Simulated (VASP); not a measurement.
## ZnO: single point with PBE

ZnO:

```xyz
36
Lattice="0.0000 -5.6801 -5.2932 -4.9191 2.8400 -5.2932 4.9191 2.8400 -5.2932" Properties=species:S:1:pos:R:3 pbc="T T T"
Zn    0.0000   -1.8934   -2.6434
Zn   -1.6397    0.9467   -2.6434
Zn   -1.6397    0.9467   -7.9366
Zn    1.6397    0.9467   -7.9366
Zn    1.6397    0.9467   -2.6434
Zn   -3.2794   -1.8934   -7.9366
Zn    0.0000   -1.8934   -7.9366
Zn    0.0000    3.7867   -7.9366
Zn    3.2794   -1.8934   -7.9366
Zn   -1.6397   -0.9467   -5.2900
Zn   -3.2794    1.8934   -5.2900
Zn    1.6397   -0.9467   -5.2900
Zn    0.0000    1.8934  -10.5832
Zn    0.0000    1.8934   -5.2900
Zn    0.0000   -3.7867   -5.2900
Zn   -1.6397   -0.9467  -10.5832
Zn    3.2794    1.8934   -5.2900
Zn    1.6397   -0.9467  -10.5832
O     0.0000    3.7867  -11.2231
O     3.2794   -1.8934  -11.2231
O    -1.6397    0.9467   -5.9299
O     1.6397    0.9467   -5.9299
O    -3.2794   -1.8934  -11.2231
O     1.6397    0.9467  -11.2231
O     0.0000   -1.8934   -5.9299
O     0.0000   -1.8934  -11.2231
O    -1.6397    0.9467  -11.2231
O     3.2794    1.8934   -8.5765
O     1.6397   -0.9467  -13.8697
O    -3.2794    1.8934   -8.5765
O     0.0000    1.8934   -8.5765
O     0.0000   -3.7867   -8.5765
O     0.0000    1.8934  -13.8697
O    -1.6397   -0.9467   -8.5765
O    -1.6397   -0.9467  -13.8697
O     1.6397   -0.9467   -8.5765
```

```yaml
Program: VASP 6.6.1
Task: single point
Functional: PBE
Potentials_or_basis: VASP PAW PBE potentials, release 64 (Zn, O)
Cutoff: 520 eV
k_mesh: 2 × 2 × 2, shifted
Occupations: gaussian, width 0.02 eV
Spin: no spin polarisation
Dipole_correction: no
Further_INCAR_settings: LREAL = Auto; ALGO = Normal; EDIFF = 1e-06; NBANDS = 186
```

- Pressure: 0.9 GPa
- Largest force: 0.005 eV/Å
- Band gap on the k mesh: 1.97 eV

Forces in eV/Å, atoms in the order of the input:
```
Zn   0.000  0.000  0.000
Zn   0.000  0.000  0.000
Zn   0.000  0.000  0.000
Zn   0.000  0.000  0.000
Zn   0.000  0.000  0.000
Zn   0.000  0.000  0.000
Zn   0.000  0.000  0.000
Zn   0.000  0.000  0.000
Zn   0.000  0.000  0.000
Zn   0.000  0.000  0.002
Zn   0.000  0.000  0.002
Zn   0.000  0.000  0.002
Zn   0.000  0.000  0.002
Zn   0.000  0.000  0.002
Zn   0.000  0.000  0.002
Zn   0.000  0.000  0.002
Zn   0.000  0.000  0.002
Zn   0.000  0.000  0.002
O    0.000  0.000 -0.005
O    0.000  0.000 -0.005
O    0.000  0.000 -0.005
O    0.000  0.000 -0.005
O    0.000  0.000 -0.005
O    0.000  0.000 -0.005
O    0.000  0.000 -0.005
O    0.000  0.000 -0.005
O    0.000  0.000 -0.005
O    0.000  0.000  0.003
O    0.000  0.000  0.003
O    0.000  0.000  0.003
O    0.000  0.000  0.003
O    0.000  0.000  0.003
O    0.000  0.000  0.003
O    0.000  0.000  0.003
O    0.000  0.000  0.003
O    0.000  0.000  0.003
```

Levels at points of the mesh, in eV from the valence-band top:
```tsv
k point	band 159	band 160	band 161	band 162	band 163	band 164	band 165	band 166
(0.25, 0.25, 0.25)	-0.49	-0.49	0.00	0.00	1.97	4.29	4.29	4.29
```

It took 120 s on 1 × NVIDIA H100 80GB with 1 thread of AMD EPYC 7R13 Processor (Zen 3), on a shared host, peak memory 1.5 GiB.

Caveat: a shifted mesh leaves out Γ, where band edges can lie. A k mesh can miss the band edges.
